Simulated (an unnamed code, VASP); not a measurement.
## One calculation of WSeS, two programs

File INCAR:

```
  ALGO = Normal
  DIPOL = 0.5 0.5 0.627
  EDIFF = 1E-6
  ENCUT = 400
  GGA = PS
  GGA_COMPAT = F
  IDIPOL = 3
  ISIF = 2
  ISMEAR = 0
  IVDW = 13
  LASPH = T
  LCHARG = F
  LDIPOL = T
  LREAL = F
  LWAVE = F
  NBANDS = 20
  NELM = 120
  NELMDL = -8
  PREC = Accurate
  SIGMA = 0.04
```

Contents of KPOINTS:

```
k-points
0
Gamma
  12 12 1
```

POSCAR

```
WSeS
1.0
    3.1874516748      0.0000000000      0.0000000000
   -1.5937258374      2.7604141237      0.0000000000
    0.0000000000      0.0000000000     24.6000000000
Se W S
1 1 1
Direct
    0.3333333333      0.6666666667      0.5601513541
    0.6666666667      0.3333333333      0.6297794397
    0.3333333333      0.6666666667      0.6922988317
```

Input for the unnamed code:

```yaml
crystal:
  lattice:
    - [3.1874516748, 0.0, 0.0]
    - [-1.5937258374, 2.7604141237, 0.0]
    - [0.0, 0.0, 24.6]
  atoms:
    - { symbol: Se, position: [0.3333333333, 0.6666666667, 0.5601513541] }
    - { symbol: W, position: [0.6666666667, 0.3333333333, 0.6297794397] }
    - { symbol: S, position: [0.3333333333, 0.6666666667, 0.6922988317] }
basis:
  ecutwfc: 420
kpoints:
  mp_grid: { grid: [12, 12, 1] }
hamiltonian:
  xc: pbesol
  dispersion: d4
  pseudopotentials: { kind: paw, paw: { folder: soft_1 } }
scf:
  occupations: { method: gaussian, width: 0.04 }
  n_extra_bands: 7
  max_iter: 160
output:
  forces: true
  eigenvalues: true
efield:
  axis: 3
  dipole_correction: true
```

Alike in both runs: task single point; functional PBEsol; dispersion D4; k mesh 12 × 12 × 1; occupations gaussian, width 0.04 eV; no spin polarisation.

```csv
,VASP,unnamed code
version,VASP 6.6.1,unnamed code
potentials or method,"VASP PAW PBE potentials, release 64 (Se, W_sv, S), cutoff 400 eV","scalar-relativistic, plane waves, PAW"
valence electrons in the cell,26,36
```

```csv
,VASP,unnamed code,unnamed code less VASP
gap on the k mesh at the Fermi level (eV),1.80,1.80,-0.001
least direct gap on the mesh (eV),1.92,1.92,+0.001
rms of the force components (eV/Å),0.016,0.013,-0.0026
```

VASP's potentials were made for PBE, not for PBEsol, and the unnamed code warns of the same on its side. Atom by atom the forces differ by 0.025 eV/Å (rms over components). VASP's potentials hold 26 valence electrons a cell and the unnamed code's 36, so a difference there can come from the potentials and not from the codes.

Neither program's run includes spin-orbit coupling.

Time and hardware:

- unnamed code: 6.1 s of wall time on 2 threads of an AMD EPYC 7R32 (Zen 2), started by `dft run input.yaml --threads 2 --pin off --max-ram 5120MiB --backend cpu --events-out ev --progress --plain --runs-dir out`.

Each time is that of a single run on a shared host, so it is rough. A run may also have computed things that aren't shown. The unnamed code was a development build. These times show the scale of the cost.
